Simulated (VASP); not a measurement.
Set up this calculation in VASP 6.6.1, as the native input.

- Task: single point
- Functional: PBEsol
- Potentials or basis: VASP PAW PBE potentials, release 64 (Ac, As)
- Cutoff: 500 eV
- k mesh: 6 × 6 × 6
- Occupations: gaussian, width 0.05 eV
- Spin: no spin polarisation
- Dipole correction: no
- Further INCAR settings: ALGO = Normal; EDIFF = 1e-06; NBANDS = 15

The structure of AcAs lies in POSCAR:

```
AcAs
1.0
    0.0000000000      3.4556276572      3.4556276572
    3.4556276572      0.0000000000      3.4556276572
    3.4556276572      3.4556276572      0.0000000000
Ac As
1 1
Direct
    0.0000000000      0.0000000000      0.0000000000
    0.2500000000      0.2500000000      0.2500000000
```

The input as run:

INCAR

```
PREC = Accurate
ENCUT = 500
EDIFF = 1E-6
ISMEAR = 0
SIGMA = 0.05
LREAL = False
LASPH = True
NELM = 200
ALGO = Normal
ISIF = 2
LWAVE = False
LCHARG = True
GGA = PS
LELF = True
LVHAR = True
NBANDS = 15
GGA_COMPAT = False
LMAXMIX = 6
```

KPOINTS

```
Automatic mesh
0
Gamma
  6 6 6
```

Potentials or basis: VASP PAW PBE potentials, release 64 (Ac, As).

Launch:

```sh
$ cat potpaw_PBE.64/Ac/POTCAR potpaw_PBE.64/As/POTCAR > POTCAR
$ mpirun -np 1 vasp_std > vasp.out
```

Results of the run:

```
Pressure               : 1.0 GPa
Band gap on the k mesh : 1.01 eV (least direct gap 1.37 eV)
```

Caveat: the PAW data sets were made with another functional, which shifts forces and pressure a little; spin-orbit coupling is left out, which moves the levels of the heavy elements.

Run time: 12 s on 1 thread of Intel(R) Xeon(R) 6975P-C (Granite Rapids), on a shared host, peak memory 0.21 GiB.
